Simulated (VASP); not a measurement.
# AlN (P6_3mc) in VASP: single point with r2SCAN

Aim: the single point of AlN with r2SCAN.

Everything below comes from runs of VASP 6.6.1. Logs are shortened: lines on timing, memory, paths and dates and some standing lists are left out, and cuts for length are marked.

### Step 1. The cell of the first run

Symmetry: P6_3mc, No. 186, hexagonal system. The conventional cell has a = 3.113 Å, b = 3.113 Å, c = 4.981 Å, α = 90.00°, β = 90.00°, γ = 120.00°. Al (site symmetry 3m) has 4 N at 1.89 Å within 2.5 Å. N (site symmetry 3m) has 4 Al at 1.89 Å within 2.5 Å.

### Step 2. Single point, r2SCAN

Contents of POSCAR:

```
AlN
1.0
    3.1130000000      0.0000000000      0.0000000000
   -1.5565000000      2.6959370820      0.0000000000
    0.0000000000      0.0000000000      4.9810000000
Al N
2 2
Direct
    0.3333333333      0.6666666667      0.0000000000
    0.6666666667      0.3333333333      0.5000000000
    0.3333333333      0.6666666667      0.3800000000
    0.6666666667      0.3333333333      0.8800000000
```

Contents of INCAR.step1:

```
PREC = Accurate ; ENCUT = 660
ISMEAR = 0 ; SIGMA = 0.01
LREAL = F ; LASPH = T
NELM = 120 ; NBANDS = 16
ISYM = 0 ; GGA = PE
ALGO = Normal ; EDIFF = 1E-5
LWAVE = T ; LCHARG = F
GGA_COMPAT = F
```

Contents of INCAR.step2:

```
PREC = Accurate ; ENCUT = 660
EDIFF = 1E-6 ; ISMEAR = 0
SIGMA = 0.01 ; LREAL = F
LASPH = T ; NELM = 120
ALGO = Normal ; ISIF = 2
LWAVE = F ; LCHARG = T
METAGGA = R2SCAN ; LMIXTAU = T
LELF = T ; LVHAR = T
NBANDS = 16 ; ISYM = 0
ISTART = 1 ; GGA_COMPAT = F
```

Contents of KPOINTS:

```
Automatic mesh
0
Gamma
  5 5 3
  0.5 0.5 0.5
```

Potentials or basis: VASP PAW PBE potentials, release 64 (Al, N).

Launch:

```
cat potpaw_PBE.64/Al/POTCAR potpaw_PBE.64/N/POTCAR > POTCAR
cp INCAR.step1 INCAR
mpirun -np 1 vasp_std > vasp.out
cp INCAR.step2 INCAR
mpirun -np 1 vasp_std > vasp.out
```

OUTCAR:

```text
PREC = Accurate
   ENCUT = 660
   EDIFF = 1E-6
   ISMEAR = 0
   LREAL = F
   LASPH = T
   NELM = 120
   ISIF = 2
   METAGGA = R2SCAN
   ISYM = 0
   ISTART = 1

 ion  position               nearest neighbor table
   1  0.333  0.667  0.000-   3 1.89   4 1.89   4 1.89   4 1.89   2 3.07   2 3.07   2 3.07   2 3.07
                             2 3.07   2 3.07
   2  0.667  0.333  0.500-   4 1.89   3 1.89   3 1.89   3 1.89   1 3.07   1 3.07   1 3.07   1 3.07
                             1 3.07   1 3.07
   3  0.333  0.667  0.380-   1 1.89   2 1.89   2 1.89   2 1.89
   4  0.667  0.333  0.880-   2 1.89   1 1.89   1 1.89   1 1.89

IMPORTANT INFORMATION: All symmetrisations will be switched off!
NOSYMM: (Re-)initialisation of all symmetry stuff for point group C_1.

----------------------------------------------------------------------------------------

                                     Primitive cell

  volume of cell :      41.8028

  direct lattice vectors                    reciprocal lattice vectors
     3.113000000  0.000000000  0.000000000     0.321233537  0.185464269  0.000000000
    -1.556500000  2.695937082  0.000000000     0.000000000  0.370928538  0.000000000
     0.000000000  0.000000000  4.981000000     0.000000000  0.000000000  0.200762899

  length of vectors
     3.113000000  3.113000000  4.981000000     0.370928538  0.370928538  0.200762899

  position of ions in fractional coordinates (direct lattice)
     0.333333333  0.666666667  0.000000000
     0.666666667  0.333333333  0.500000000
     0.333333333  0.666666667  0.380000000
     0.666666667  0.333333333  0.880000000

  ion indices of the primitive-cell ions
   primitive index   ion index
                 1           1
                 2           2
                 3           3
                 4           4

----------------------------------------------------------------------------------------

 KPOINTS: Automatic mesh

Automatic generation of k-mesh.
 Grid dimensions read from file:
 generate k-points for:    5    5    3

 Generating k-lattice:

  Cartesian coordinates                     Fractional coordinates (reciprocal lattice)
     0.064246707  0.037092854  0.000000000     0.200000000  0.000000000  0.000000000
     0.000000000  0.074185708  0.000000000     0.000000000  0.200000000  0.000000000
     0.000000000  0.000000000  0.066920966     0.000000000  0.000000000  0.333333333

  Length of vectors
     0.074185708  0.074185708  0.066920966

  Shift w.r.t. Gamma in fractional coordinates (k-lattice)
     0.500000000  0.500000000  0.500000000

 Subroutine IBZKPT returns following result:
 ===========================================

 Found    114 irreducible k-points:

 Following reciprocal coordinates:
            Coordinates               Weight
  0.100000  0.100000  0.166667      2.000000
 -0.100000  0.200000  0.166667      2.000000
 -0.200000  0.100000  0.166667      2.000000
 -0.100000 -0.100000  0.166667      2.000000
  0.100000 -0.200000  0.166667      2.000000
  0.200000 -0.100000  0.166667      2.000000
[... 16 lines left out ...]
  0.100000  0.400000  0.166667      2.000000
 -0.400000  0.500000  0.166667      2.000000
 [... further k-points ...]
   k-points           NKPTS =    114   k-points in BZ     NKDIM =    114   number of bands    NBANDS=     16
   number of dos      NEDOS =    301   number of ions     NIONS =      4
   total plane-waves  NPLWV =  32928
   dimension x,y,z NGX =    28 NGY =   28 NGZ =   42
   dimension x,y,z NGXF=    56 NGYF=   56 NGZF=   84
   ions per type =               2   2
   NGX,Y,Z   is equivalent  to a cutoff of  14.95, 14.95, 14.02 a.u.
   NGXF,Y,Z  is equivalent  to a cutoff of  29.91, 29.91, 28.04 a.u.
 SYSTEM =  unknown system
   PREC   = accura    normal or accurate (medium, high low for compatibility)
   ISTART =      1    job   : 0-new  1-cont  2-samecut
   ICHARG =      0    charge: 1-file 2-atom 10-const
   ISPIN  =      1    spin polarized calculation?
   LNONCOLLINEAR =      F non collinear calculations
   LSORBIT =      F    spin-orbit coupling
   LASPH  =      T    aspherical Exc in radial PAW
   ENCUT  =  660.0 eV  48.51 Ry    6.96 a.u.   6.52  6.52 10.43*2*pi/ulx,y,z
   NELM   =    120;   NELMIN=  2; NELMDL=  0     # of ELM steps
   EDIFF  = 0.1E-05   stopping-criterion for ELM
   LREAL  =      F    real-space projection
   EDIFFG = 0.1E-04   stopping-criterion for IOM
   NSW    =      0    number of steps for IOM
   IBRION =     -1    ionic relax: 0-MD 1-quasi-New 2-CG
   NFREE  =      0    steps in history (QN), initial steepest desc. (CG)
   ISIF   =      2    stress and relaxation
   ISYM   =      0    0-nonsym 1-usesym 2-fastsym
   POTIM  = 0.5000    time-step for ionic-motion
   TEBEG  =    0.0;   TEEND  =   0.0 temperature during run
   PSTRESS=    0.0 pullay stress
   NELECT =      16.0000    total number of electrons
   NUPDOWN=      -1.0000    fix difference up-down
   EMIN   =  10.00;   EMAX   =-10.00  energy-range for DOS
   EFERMI =   0.00;   METHOD = LEGACY
   ISMEAR =     0;   SIGMA  =   0.01  broadening in eV -4-tet -1-fermi 0-gaus
   EFERMI_NEDOS =   21; number of points for ismear=-14 and -15
   IALGO  =     38    algorithm
   IMIX   =      4    mixing-type and parameters
     AMIX     =   0.40;   BMIX     =  1.00
     AMIX_MAG =   1.60;   BMIX_MAG =  1.00
  volume/ion in A,a.u.               =      10.45        70.52
  Fermi-wavevector in a.u.,A,eV,Ry     =   1.188629  2.246183 19.222843  1.412839
  Thomas-Fermi vector in A             =   2.324754
   LORBIT       =      0    0 simple, 1 ext, 2 COOP (PROOUT), +10 PAW based schemes
   METAGGA = R2SCAN    functional components
   LHFCALC =     F    Hartree Fock is set to
   AEXX    =    0.0000 exact exchange contribution
   IVDW    =     0    specifies the selected vdW correction
   LEPSILON=     F    determine dielectric tensor
   LRPA    =     F    only Hartree local field effects (RPA)
 non-spin polarized calculation
 Gauss-broadening in eV      SIGMA  =   0.01
  energy-cutoff  :      660.00
  volume of cell :       41.80
 maximum number of plane-waves:      1630
 NGX is ok and might be reduce to    28

 number of electron      16.0000001 magnetization

 Free energy of the ion-electron system (eV)
  ---------------------------------------------------
  ext. energy  EPLUGINS =         0.00000000
  ---------------------------------------------------
  free energy    TOTEN  =       -38.45531410 eV

  energy without entropy =      -38.45531410  energy(sigma->0) =      -38.45531410

 E-fermi :   5.6406     XC(G=0): -11.3963

 val. band max:        5.5806985367   @ k =  -0.1000   0.0000   0.1667
 cond. band min:      11.6997393207   @ k =   0.0000   0.1000   0.1667
 fundamental gap:      6.1190407841
 Fermi energy:         5.6406394453

 k-point     1 :       0.1000    0.1000    0.1667
  band No.  band energies     occupation
      1      -9.6058      2.00000
      2      -7.9423      2.00000
      3       0.5675      2.00000
      4       3.7933      2.00000
      5       3.8002      2.00000
      6       4.7100      2.00000
[... 8 lines left out ...]
     15      19.3435      0.00000
     16      20.1722      0.00000

 k-point     2 :      -0.1000    0.2000    0.1667
  band No.  band energies     occupation
      1      -9.6058      2.00000
      2      -7.9423      2.00000
      3       0.5675      2.00000
      4       3.7933      2.00000
      5       3.8002      2.00000
      6       4.7100      2.00000
[... 8 lines left out ...]
     15      19.3435      0.00000
     16      20.1722      0.00000

 k-point     3 :      -0.2000    0.1000    0.1667
  band No.  band energies     occupation
      1      -9.6058      2.00000
      2      -7.9423      2.00000
      3       0.5675      2.00000
      4       3.7933      2.00000
      5       3.8002      2.00000
      6       4.7100      2.00000
[... 8 lines left out ...]
     15      19.3435      0.00000
     16      20.1722      0.00000

 k-point     4 :      -0.1000   -0.1000    0.1667
  band No.  band energies     occupation
      1      -9.6058      2.00000
      2      -7.9423      2.00000
      3       0.5675      2.00000
      4       3.7933      2.00000
      5       3.8002      2.00000
      6       4.7100      2.00000
[... 8 lines left out ...]
     15      19.3435      0.00000
     16      20.1722      0.00000

 k-point     5 :       0.1000   -0.2000    0.1667
  band No.  band energies     occupation
      1      -9.6058      2.00000
      2      -7.9423      2.00000
      3       0.5675      2.00000
      4       3.7933      2.00000
      5       3.8002      2.00000
      6       4.7100      2.00000
[... 8 lines left out ...]
     15      19.3435      0.00000
     16      20.1722      0.00000

 k-point     6 :       0.2000   -0.1000    0.1667
  band No.  band energies     occupation
      1      -9.6058      2.00000
      2      -7.9423      2.00000
      3       0.5675      2.00000
      4       3.7933      2.00000
      5       3.8002      2.00000
      6       4.7100      2.00000
[... 8 lines left out ...]
     15      19.3435      0.00000
     16      20.1722      0.00000
[... 267 lines left out ...]
 k-point    21 :       0.4000    0.5000    0.1667
  band No.  band energies     occupation
      1      -8.1266      2.00000
      2      -7.4783      2.00000
      3       0.4214      2.00000
      4       1.4421      2.00000
      5       2.7692      2.00000
      6       3.5580      2.00000
[... 8 lines left out ...]
     15      19.4979      0.00000
     16      21.9144      0.00000

 k-point    22 :       0.5000   -0.1000    0.1667
  band No.  band energies     occupation
      1      -8.1266      2.00000
      2      -7.4783      2.00000
      3       0.4214      2.00000
      4       1.4421      2.00000
      5       2.7692      2.00000
      6       3.5580      2.00000
[... 8 lines left out ...]
     15      19.4979      0.00000
     16      21.9144      0.00000

 k-point    23 :       0.1000    0.4000    0.1667
  band No.  band energies     occupation
      1      -8.1266      2.00000
      2      -7.4783      2.00000
      3       0.4214      2.00000
      4       1.4421      2.00000
      5       2.7692      2.00000
      6       3.5580      2.00000
[... 8 lines left out ...]
     15      19.4979      0.00000
     16      21.9144      0.00000

 k-point    24 :      -0.4000    0.5000    0.1667
  band No.  band energies     occupation
      1      -8.1266      2.00000
      2      -7.4783      2.00000
      3       0.4214      2.00000
      4       1.4421      2.00000
      5       2.7692      2.00000
      6       3.5580      2.00000
[... 8 lines left out ...]
     15      19.4979      0.00000
     16      21.9144      0.00000

 [... further k-points ...]

------------------------ aborting loop because EDIFF is reached ----------------------------------------

  FORCE on cell =-STRESS in cart. coord.  units (eV):
  Direction    XX          YY          ZZ          XY          YZ          ZX
  --------------------------------------------------------------------------------------
  -------------------------------------------------------------------------------------
  Total       -0.4920149     -0.4920134     -0.0207130      0.0000013      0.0000000     -0.0000000
  in kB      -18.8574686    -18.8574114     -0.7938687      0.0000482      0.0000001     -0.0000001
  external PRESSURE =     -12.8362496 kB  Pullay stress =       0.0000000 kB

 VOLUME and BASIS-vectors are now :
 -----------------------------------------------------------------------------
  energy-cutoff  :      660.00
  volume of cell :       41.80
      direct lattice vectors                 reciprocal lattice vectors
     3.113000000  0.000000000  0.000000000     0.321233537  0.185464269  0.000000000
    -1.556500000  2.695937082  0.000000000     0.000000000  0.370928538  0.000000000
     0.000000000  0.000000000  4.981000000     0.000000000  0.000000000  0.200762899

 POSITION                                       TOTAL-FORCE (eV/Angst)
 -----------------------------------------------------------------------------------
     -0.00000      1.79729      0.00000        -0.000000      0.000000     -0.121298
      1.55650      0.89865      2.49050         0.000000     -0.000000     -0.121298
     -0.00000      1.79729      1.89278        -0.000001      0.000000      0.121298
      1.55650      0.89865      4.38328         0.000001     -0.000000      0.121298
 -----------------------------------------------------------------------------------
    total drift:                               -0.000000     -0.000000      0.012279

  FREE ENERGIE OF THE ION-ELECTRON SYSTEM (eV)
  ---------------------------------------------------
  free  energy   TOTEN  =       -38.4553141015 eV

  energy  without entropy=      -38.4553141015  energy(sigma->0) =      -38.45531410
```

It took 11 min on 1 thread of Intel Xeon 8259CL, shared host; peak memory 0.21 GiB.

What came out:

```
Free energy            : -38.4553 eV
Pressure               : -1.3 GPa
Largest force          : 0.121 eV/Å
Band gap on the k mesh : 6.12 eV
```

Forces in eV/Å, atoms in the order of the input:
```
Al   0.000  0.000 -0.121
Al   0.000  0.000 -0.121
N    0.000  0.000  0.121
N    0.000  0.000  0.121
```

Levels at points of the mesh, in eV from the valence-band top:
```tsv
k point	band 5	band 6	band 7	band 8	band 9	band 10	band 11	band 12
(0.50, 0.50, 0.50)	-1.20	-1.20	-1.10	-1.10	6.27	6.27	10.43	10.43
(0.50, 0.00, 0.50)	-1.20	-1.20	-1.10	-1.10	6.27	6.27	10.43	10.43
(0.00, 0.50, 0.50)	-1.20	-1.20	-1.10	-1.10	6.27	6.27	10.43	10.43
```

Caveat: the PAW data sets were made with another functional, which shifts forces and pressure a little; a shifted mesh leaves out Γ, where band edges can lie. A k mesh can miss the band edges.
